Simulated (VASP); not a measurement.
Runs of VASP 6.6.1 on Cr. The structure is that of space group Im-3m (No. 229), or close to it. The cells are those of the table. 

```tsv
task	cell	k mesh	cutoff (eV)	gap on the mesh (eV)	pressure (GPa)
single point	a = 2.437 Å, angles 109.5°, 1 atom	20 × 20 × 20	520	none	-0.5
single point	a = 2.362 Å, angles 109.5°, 1 atom	20 × 20 × 20	520	none	(a)
single point	a = 2.413 Å, angles 109.5°, 1 atom	20 × 20 × 20	520	none	8.6
single point	a = 2.461 Å, angles 109.5°, 1 atom	20 × 20 × 20	520	none	-8.4
relaxation of cell and atoms	relaxed from a = 2.438 Å, angles 109.5°, 1 atom	20 × 20 × 20	600	none	0.0
single point	a = 2.438 Å, angles 109.5°, 1 atom	10 × 10 × 10	500	none	-0.5
single point	a = 2.485 Å, angles 109.5°, 1 atom	20 × 20 × 20	520	none	-15.0
single point	a = 2.516 Å, angles 109.5°, 1 atom	20 × 20 × 20	520	none	(b)
single point	a = 2.387 Å, angles 109.5°, 1 atom	20 × 20 × 20	520	none	19.3
single point	a = 2.335 Å, angles 109.5°, 1 atom	20 × 20 × 20	520	none	46.5
```

Alike in all rows: level PBEsol; potentials or basis VASP PAW PBE potentials, release 64 (Cr_pv); no spin polarisation; smearing gaussian 0.1 eV.

Task: Fill in the values left out.

Result: (a) 32.1; (b) -22.4.

Caveats: the PAW data sets were made with another functional, which shifts forces and pressure a little; the run has no spin polarisation.

A gap of «none» marks levels without a gap at the run's occupations.

Wall-clock times: PBEsol single point (9 runs), 5.7 to 43 s each; PBEsol cell relaxation, 39 s. They ran on one MPI rank of Intel Xeon 6975P-C (Granite Rapids) or Intel Xeon 8259CL. Launch command: `mpirun -np 1 vasp_std > vasp.out`. This isn't a like-for-like benchmark. The hosts were shared, so the times are rough.
